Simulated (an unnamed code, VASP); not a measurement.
Two plane-wave programs on InSb

Contents of POSCAR:

```
InSb
1.0
    3.1002705037      0.0000000000      0.0000000000
    0.0000000000      3.1002705037      0.0000000000
    0.0000000000      0.0000000000      6.0173768870
In Sb
1 1
Direct
    0.0000000000      0.0000000000      0.0000000000
    0.0000000000      0.0000000000      0.5000000000
```

Contents of INCAR.step1:

```
PREC = Accurate
ENCUT = 520
ISMEAR = 0
SIGMA = 0.15
LREAL = F
LASPH = T
NELM = 80
NBANDS = 16
GGA = PE
ALGO = Normal
EDIFF = 1E-4
LWAVE = T
LCHARG = F
```

Contents of INCAR.step2:

```
PREC = Accurate
ENCUT = 520
EDIFF = 1E-6
ISMEAR = 0
SIGMA = 0.15
LREAL = F
LASPH = T
NELM = 80
ALGO = Normal
ISIF = 2
LWAVE = F
LCHARG = F
METAGGA = R2SCAN
LMIXTAU = T
NBANDS = 16
ISTART = 1
```

The input KPOINTS:

```
regular mesh
0
Gamma
  22 22 12
```

Input for the unnamed code:

```yaml
crystal:
  lattice:
    - [3.1002705037, 0.0, 0.0]
    - [0.0, 3.1002705037, 0.0]
    - [0.0, 0.0, 6.017376887]
  atoms:
    - { symbol: In, position: [0.0, 0.0, 0.0] }
    - { symbol: Sb, position: [0.0, 0.0, 0.5] }
basis:
  ecutwfc: 500
kpoints:
  mp_grid: { grid: [22, 22, 12] }
hamiltonian:
  xc: r2scan
scf:
  occupations: { method: gaussian, width: 0.15 }
output:
  forces: true
  stress: true
  eigenvalues: true
```

Alike in both runs: task single point; functional r2SCAN; k mesh 22 × 22 × 12; occupations gaussian, width 0.15 eV; no spin polarisation.

|  | VASP | unnamed code |
| --- | --- | --- |
| version | VASP 6.6.1 | unnamed code |
| potentials or method | VASP PAW PBE potentials, release 64 (In_d, Sb) | scalar-relativistic, plane waves, PAW |
| plane-wave cutoff (eV) | 520 | 500 |
| valence electrons in the cell | 18 | 28 |

|  | VASP | unnamed code | unnamed code less VASP |
| --- | --- | --- | --- |
| gap on the k mesh at the Fermi level (eV) | none | none | - |
| pressure (GPa) | -0.1 | -0.1 | -0.02 |
| traceless stress, the component that is largest in VASP (GPa) | 2.66 | 2.66 | +0.002 |

VASP's potentials were made for PBE, not for r2SCAN. A gap of «none» marks a metal or a gap that the smearing closes. VASP's potentials hold 18 valence electrons a cell and the unnamed code's 28, so a difference there can come from the potentials and not from the codes.

Neither program's run includes spin-orbit coupling.

Run times:

|  | unnamed code | VASP |
| --- | --- | --- |
| wall time | 34 s | not given |
| run on | 1 thread | 1 core |
| processor | Intel Xeon 6975P-C (Granite Rapids) | Intel Xeon 6975P-C (Granite Rapids) |
| launch command | `dft run input.yaml --threads 1 --pin off --max-ram 2560MiB --backend cpu --events-out ev --progress --plain --runs-dir out` | `mpirun -np 1 vasp_std > vasp.out` |

Each run was timed once on a shared host, so it is rough. A run may also have computed things that aren't shown. The unnamed code was a development build. These times show the scale of the cost.
